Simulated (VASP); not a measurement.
## Sc: single point with PBEsol+D3(BJ)

The system is Sc, a slab with vacuum.

```
Sc
1.0
     3.12385    0.00000    0.00000
    -1.56192    2.70533    0.00000
     0.00000    0.00000   25.04769
Sc
3
Direct
  0.33333 0.66667 0.27947
  0.66667 0.33333 0.37985
  0.33333 0.66667 0.48419
```

- Program: VASP 6.6.1
- Task: single point
- Functional: PBEsol
- Dispersion: D3(BJ)
- Potentials or basis: VASP PAW PBE potentials, release 64 (Sc_sv)
- Cutoff: 400 eV
- k mesh: 12 × 12 × 1
- Occupations: methfessel-paxton, width 0.1 eV
- Spin: no spin polarisation
- Dipole correction: yes
- Further INCAR settings: ALGO = Normal; EDIFF = 1e-06; NBANDS = 24; NELMDL = -8

```yaml
Largest_force: 0.193 eV/Å
Band_gap_on_the_k_mesh: zero (an odd number of electrons rules out a gap without spin polarisation)
Dispersion_energy_per_atom: -0.291 eV
```

Forces on the atoms (eV/Å):
```
Sc   0.000  0.000 -0.057
Sc   0.000  0.000  0.193
Sc   0.000  0.000 -0.135
```

Levels at points of the mesh, in eV from the Fermi level:
```
           k point  band 13  band 14  band 15  band 16  band 17  band 18  band 19  band 20  band 21  band 22
(0.00, 0.00, 0.00)    -4.87    -3.84    -2.46     0.00     0.07     0.64     1.41     1.60     1.60     1.66
(0.50, 0.00, 0.00)    -1.52    -1.49    -1.26    -0.54    -0.21     0.52     0.85     1.50     1.65     1.93
```

Run time: 3.1 min on 1 thread of Intel Xeon 8481C, on a shared host, peak memory 0.27 GiB.

Caveat: the PAW data sets were made with another functional, which shifts forces and pressure a little.
